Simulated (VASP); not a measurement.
# Ho2O (F-43m) in VASP: a series of runs, part 2 of 2

VASP 6.6.1.

## Step 3: Relaxation of cell and atoms, PBE

INCAR

```
SYSTEM = Ho2O
  PREC = Accurate
  ENCUT = 600
  EDIFF = 1E-7
  ISMEAR = 0
  SIGMA = 0.2
  LREAL = .FALSE.
  LASPH = .TRUE.
  NELM = 200
  ALGO = Normal
  ISIF = 3
  LWAVE = .FALSE.
  LCHARG = .FALSE.
  GGA = PE
  IBRION = 2
  NSW = 36
  EDIFFG = -0.08
  GGA_COMPAT = .FALSE.
  NELMIN = 4
  LMAXMIX = 6
```

KPOINTS

```
Automatic mesh
0
G
  5 5 5
  0 0 0
```

POSCAR

```
Ho2O
1.0
    0.0000000000      3.1991150500      3.1991150500
    3.1991150500      0.0000000000      3.1991150500
    3.1991150500      3.1991150500      0.0000000000
Ho O
2 1
Direct
    0.2500000000      0.2500000000      0.2500000000
    0.5000000000      0.5000000000      0.5000000000
    0.7500000000      0.7500000000      0.7500000000
```

Potentials or basis: VASP PAW PBE potentials, release 64 (Ho_3, O), 4f in core.

Run with:

```console
$ cat potpaw_PBE.64/Ho_3/POTCAR potpaw_PBE.64/O/POTCAR > POTCAR
$ mpirun -np 1 vasp_std > vasp.out
```

OUTCAR:

```text
SYSTEM = Ho2O
   PREC = Accurate
   ENCUT = 600
   EDIFF = 1E-7
   ISMEAR = 0
   LREAL = .FALSE.
   LASPH = .TRUE.
   NELM = 200
   ISIF = 3
   GGA = PE
   IBRION = 2
   NSW = 36
   EDIFFG = -0.08
   NELMIN = 4

 ion  position               nearest neighbor table
   1  0.250  0.250  0.250-   2 2.77   2 2.77   2 2.77   2 2.77
   2  0.500  0.500  0.500-   1 2.77   1 2.77   1 2.77   3 2.77   3 2.77   3 2.77   1 2.77   3 2.77

   3  0.750  0.750  0.750-   2 2.77   2 2.77   2 2.77   2 2.77

  LATTYP: Found a face centered cubic cell.
 ALAT       =     6.3982301000

  Lattice vectors:

 A1 = (   0.0000000000,   3.1991150500,   3.1991150500)
 A2 = (   3.1991150500,   0.0000000000,   3.1991150500)
 A3 = (   3.1991150500,   3.1991150500,   0.0000000000)

Analysis of symmetry for initial positions (statically):
=====================================================================
 Subroutine PRICEL returns:
 Original cell was already a primitive cell.

 Routine SETGRP: Setting up the symmetry group for a
 face centered cubic supercell.

 Subroutine GETGRP returns: Found 24 space group operations
 (whereof 24 operations were pure point group operations)
 out of a pool of 48 trial point group operations.

The static configuration has the point symmetry T_d .

Analysis of symmetry for dynamics (positions and initial velocities):
=====================================================================
 Subroutine PRICEL returns:
 Original cell was already a primitive cell.

 Routine SETGRP: Setting up the symmetry group for a
 face centered cubic supercell.

 Subroutine GETGRP returns: Found 24 space group operations
 (whereof 24 operations were pure point group operations)
 out of a pool of 48 trial point group operations.

[... 104 lines left out ...]
   IALGO  =     38    algorithm
   IMIX   =      4    mixing-type and parameters
     AMIX     =   0.40;   BMIX     =  1.00
     AMIX_MAG =   1.60;   BMIX_MAG =  1.00
  volume/ion in A,a.u.               =      21.83       147.30
  Fermi-wavevector in a.u.,A,eV,Ry     =   1.171580  2.213966 18.675362  1.372600
  Thomas-Fermi vector in A             =   2.308022
   LORBIT       =      0    0 simple, 1 ext, 2 COOP (PROOUT), +10 PAW based schemes
   GGA     = PE    functional components
   LHFCALC =     F    Hartree Fock is set to
   AEXX    =    0.0000 exact exchange contribution
   IVDW    =     0    specifies the selected vdW correction
   LEPSILON=     F    determine dielectric tensor
   LRPA    =     F    only Hartree local field effects (RPA)
 conjugate gradient relaxation of ions
 non-spin polarized calculation
 Gauss-broadening in eV      SIGMA  =   0.20
  energy-cutoff  :      600.00
  volume of cell :       65.48
 maximum number of plane-waves:      2199
   NGX = 19   NGY = 19   NGZ = 19

 number of electron      24.0000002 magnetization

 Free energy of the ion-electron system (eV)
  ---------------------------------------------------
  ext. energy  EPLUGINS =         0.00000000
  ---------------------------------------------------
  free energy    TOTEN  =       -11.84254289 eV

  energy without entropy =      -11.76873221  energy(sigma->0) =      -11.80563755

 E-fermi :   3.4518     XC(G=0): -10.1662

 val. band max:        3.2203202248   @ k =   0.2000   0.2000   0.0000
 cond. band min:       3.4608110921   @ k =   0.4000   0.4000   0.0000
 fundamental gap:      0.2404908673
 Fermi energy:         3.4517808759

 k-point     1 :       0.0000    0.0000    0.0000
  band No.  band energies     occupation
      1     -21.8594      2.00000
      2     -21.8594      2.00000
      3     -21.8594      2.00000
      4     -20.6307      2.00000
      5     -20.6307      2.00000
      6     -20.6307      2.00000
[... 167 lines left out ...]
      3     -21.4871      2.00000
      4     -21.0402      2.00000
      5     -20.3531      2.00000
      6     -20.3044      2.00000
[... 8 lines left out ...]
     15       4.7983      0.00000
     16       5.3827      0.00000

------------------------ aborting loop because EDIFF is reached ----------------------------------------

  FORCE on cell =-STRESS in cart. coord.  units (eV):
  Direction    XX          YY          ZZ          XY          YZ          ZX
  --------------------------------------------------------------------------------------
  -------------------------------------------------------------------------------------
  Total       -0.0573222     -0.0573222     -0.0573222      0.0000000     -0.0000000      0.0000000
  in kB       -1.4025356     -1.4025356     -1.4025356      0.0000000     -0.0000000      0.0000000
  external PRESSURE =      -1.4025356 kB  Pullay stress =       0.0000000 kB

 VOLUME and BASIS-vectors are now :
 -----------------------------------------------------------------------------
  energy-cutoff  :      600.00
  volume of cell :       65.48
      direct lattice vectors                 reciprocal lattice vectors
     0.000000000  3.199115050  3.199115050    -0.156293222  0.156293222  0.156293222
     3.199115050  0.000000000  3.199115050     0.156293222 -0.156293222  0.156293222
     3.199115050  3.199115050  0.000000000     0.156293222  0.156293222 -0.156293222

 POSITION                                       TOTAL-FORCE (eV/Angst)
 -----------------------------------------------------------------------------------
      1.59956      1.59956      1.59956         0.000000      0.000000      0.000000
      3.19912      3.19912      3.19912        -0.000000     -0.000000     -0.000000
      4.79867      4.79867      4.79867         0.000000     -0.000000     -0.000000
 -----------------------------------------------------------------------------------
    total drift:                                0.000000      0.000000      0.000000

  FREE ENERGIE OF THE ION-ELECTRON SYSTEM (eV)
  ---------------------------------------------------
  free  energy   TOTEN  =       -11.8425428892 eV

  energy  without entropy=      -11.7687322111  energy(sigma->0) =      -11.80563755

 reached required accuracy - stopping structural energy minimisation
```

Run time: 39 s. Hardware: 1 thread of Intel Xeon 8259CL, shared host; peak memory 0.21 GiB.

Results:

```
Free energy             : -11.8425 eV
Pressure after relaxing : -0.1 GPa
Band gap on the k mesh  : zero (bands 12 and 13 overlap by 0.88 eV)
```

Final structure:
```cif
data_structure
_symmetry_space_group_name_H-M 'P 1'
_symmetry_Int_Tables_number 1
_cell_length_a 4.5242
_cell_length_b 4.5242
_cell_length_c 4.5242
_cell_angle_alpha 60.000
_cell_angle_beta 60.000
_cell_angle_gamma 60.000
_cell_volume 65.48
loop_
_atom_site_label
_atom_site_type_symbol
_atom_site_fract_x
_atom_site_fract_y
_atom_site_fract_z
_atom_site_occupancy
Ho1 Ho 0.25000 0.25000 0.25000 1
Ho2 Ho 0.50000 0.50000 0.50000 1
O1 O 0.75000 0.75000 0.75000 1
```

Levels at points of the mesh, in eV from the Fermi level:
| k point | band 8 | band 9 | band 10 | band 11 | band 12 | band 13 | band 14 | band 15 | band 16 |
| --- | --- | --- | --- | --- | --- | --- | --- | --- | --- |
| (0.00, 0.00, 0.00) | -3.68 | -3.68 | -3.68 | -3.10 | -0.72 | -0.72 | 1.07 | 1.07 | 1.07 |

Caveat: the relaxation stopped at its first step, so nothing moved; spin-orbit coupling is left out, which moves the levels of the heavy elements; the 4f electrons are frozen in the core, so they carry no moment and show no levels; the run has no spin polarisation.

The gap in the log of VASP goes by the Fermi energy; the results here count the filled bands.